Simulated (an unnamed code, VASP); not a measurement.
## CdTeS4 in VASP and in the unnamed code

```
Cd Te S
1.0
     6.96923    0.00000    0.00000
    -3.48461    6.03553    0.00000
     0.00000    0.00000    3.39918
Cd Te S
1 1 4
Cartesian
  0.0000 0.0000 0.0000
  0.0000 4.0237 0.0000
  3.4846 2.0118 0.0000
  5.1604 2.9794 1.6996
  1.8088 2.9794 1.6996
  3.4846 0.0768 1.6996
```

Change from the starting cell: species swapped into the PrFeNi4 type (P-6m2, No. 187).

Alike in both runs: functional PBE; k mesh 6 × 6 × 12; occupations gaussian, width 0.1 eV; no spin polarisation.

The unnamed code relaxed the structure, and its values are those at the end. VASP's run is a single point on that final structure, the one shown.

|  | VASP | unnamed code |
| --- | --- | --- |
| version | VASP 6.6.1 | unnamed code |
| potentials or method | VASP PAW PBE potentials, release 64 (Cd, Te, S) | scalar-relativistic, plane waves, PAW |
| plane-wave cutoff (eV) | 520 | 420 |
| valence electrons in the cell | 42 | 60 |

|  | VASP | unnamed code | unnamed code less VASP |
| --- | --- | --- | --- |
| gap on the k mesh at the Fermi level (eV) | none | none | - |
| pressure (GPa) | -0.1 | 0.0 | +0.11 |
| rms of the force components (eV/Å) | 0.004 | 0.001 | -0.0035 |

A gap of «none» marks a metal or a gap that the smearing closes. VASP's potentials hold 42 valence electrons a cell and the unnamed code's 60, so a difference there can come from the potentials and not from the codes.

Spin-orbit coupling is off throughout.

How long it took:

- unnamed code: 185 s of wall time on 1 thread of an Intel Xeon at 2.5 GHz (Skylake/Cascade Lake), started by `dft run input.yaml --threads 1 --pin off --max-ram 2560MiB --backend cpu --events-out ev --progress --plain --runs-dir out`.

Each run was timed once on a shared host, so it is rough. The unnamed code's time covers its whole relaxation, of 4 steps. The unnamed code was a development build. These times show the scale of the cost.
